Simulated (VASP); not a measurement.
Write the native input for VASP 6.6.1 that does the following.

| Quantity | Value |
| --- | --- |
| Task | single point |
| Functional | PBEsol |
| Potentials or basis | VASP PAW PBE potentials, release 64 (Cr_pv, Cu, O) |
| Cutoff | 600 eV |
| k mesh | 11 × 11 × 11 |
| Occupations | fermi-dirac, width 0.08 eV |
| Spin | no spin polarisation |
| Dipole correction | no |
| Further INCAR settings | ALGO = Normal; EDIFF = 1e-06; NBANDS = 26 |

The structure of CrCuO2 lies in POSCAR:

```
CrCuO2
1.0
    1.4246807803      0.8225398320      5.4622186370
   -1.4246807803      0.8225398320      5.4622186370
    0.0000000000     -1.6450796640      5.4622186370
Cr Cu O
1 1 2
Direct
    0.5000000000      0.5000000000      0.5000000000
    0.0000000000      0.0000000000      0.0000000000
    0.1079200000      0.1079200000      0.1079200000
    0.8920800000      0.8920800000      0.8920800000
```

One way to write it, as run:

INCAR

```
SYSTEM = CrCuO2
PREC = Accurate ; ENCUT = 600
EDIFF = 1E-6 ; ISMEAR = -1
SIGMA = 0.08 ; LREAL = .False.
LASPH = .True. ; NELM = 120
ALGO = Normal ; ISIF = 2
LWAVE = .False. ; LCHARG = .True.
GGA = PS ; LELF = .True.
LVHAR = .True. ; NBANDS = 26
GGA_COMPAT = .False.
```

KPOINTS

```
Automatic mesh
0
Gamma
  11 11 11
  0 0 0
```

Potentials or basis: VASP PAW PBE potentials, release 64 (Cr_pv, Cu, O).

Command:

```bash
$ cat potpaw_PBE.64/Cr_pv/POTCAR potpaw_PBE.64/Cu/POTCAR potpaw_PBE.64/O/POTCAR > POTCAR
$ mpirun -np 1 vasp_std > vasp.out
```

It gave:

- Pressure: 17.1 GPa
- Largest force: 0.834 eV/Å
- Band gap on the k mesh: zero (an odd number of electrons rules out a gap without spin polarisation)

Caveat: the stress differs along the axes, from 5 to 41 GPa; an empty level that is flat over the whole mesh can mark a ghost state of the potentials, or a narrow d or f band; the PAW data sets were made with another functional, which shifts forces and pressure a little; an odd number of electrons without spin polarisation forces a metal; a magnetic or distorted state may lie lower; the run has no spin polarisation; semilocal functionals often make such compounds metallic where correlation or magnetic order opens a gap, which also shifts bond lengths.

Run time: 18 min on 1 thread of Intel Xeon 8259CL, on a shared host, peak memory 0.44 GiB.
